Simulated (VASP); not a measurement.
Wanted: the native input for a VASP 6.6.1 run.

```
Task                   : single point
Functional             : PBE
Potentials or basis    : VASP PAW PBE potentials, release 64 (Sm, Hf_pv, W_sv)
Cutoff                 : 520 eV
k mesh                 : 6 × 6 × 4
Occupations            : gaussian, width 0.1 eV
Spin                   : no spin polarisation
Dipole correction      : no
Further INCAR settings : ALGO = Normal; EDIFF = 1e-06; NBANDS = 27
```

The structure of SmHfW lies in POSCAR:

```
SmHfW
1.0
    3.4469802700      0.0000000000      0.0000000000
    0.0000000000      3.4469802700      0.0000000000
    0.0000000000      0.0000000000      4.8419715700
Sm Hf W
1 1 1
Direct
    0.5000000000      0.5000000000      0.0000000000
    0.5000000000      0.5000000000      0.5000000000
    0.0000000000      0.0000000000      0.0000000000
```

The input as run:

INCAR

```
SYSTEM = SmHfW
ALGO = Normal
EDIFF = 1E-6
ENCUT = 520
GGA = PE
ISIF = 2
ISMEAR = 0
LASPH = .True.
LCHARG = .False.
LREAL = .False.
LWAVE = .False.
NBANDS = 27
NELM = 80
PREC = Accurate
SIGMA = 0.1
```

KPOINTS

```
k-points
0
Gamma
  6 6 4
  0 0 0
```

Potentials or basis: VASP PAW PBE potentials, release 64 (Sm, Hf_pv, W_sv).

Launch:

```sh
$ cat potpaw_PBE.64/Sm/POTCAR potpaw_PBE.64/Hf_pv/POTCAR potpaw_PBE.64/W_sv/POTCAR > POTCAR
$ mpirun -np 1 vasp_std > vasp.out
```

Results of the run:

```yaml
Pressure: 21.3 GPa
Band_gap_on_the_k_mesh: zero (band 20 reaches 6.67 eV, above the bottom of band 21 at 6.25 eV)
```

Caveat: spin-orbit coupling is left out, which moves the levels of the heavy elements; without U or exact exchange the f levels are misplaced, which can close gaps and shift moments and volumes.

Wall time 89 s on 1 thread of Intel(R) Xeon(R) Platinum 8488C (Sapphire Rapids), on a shared host, peak memory 0.22 GiB.
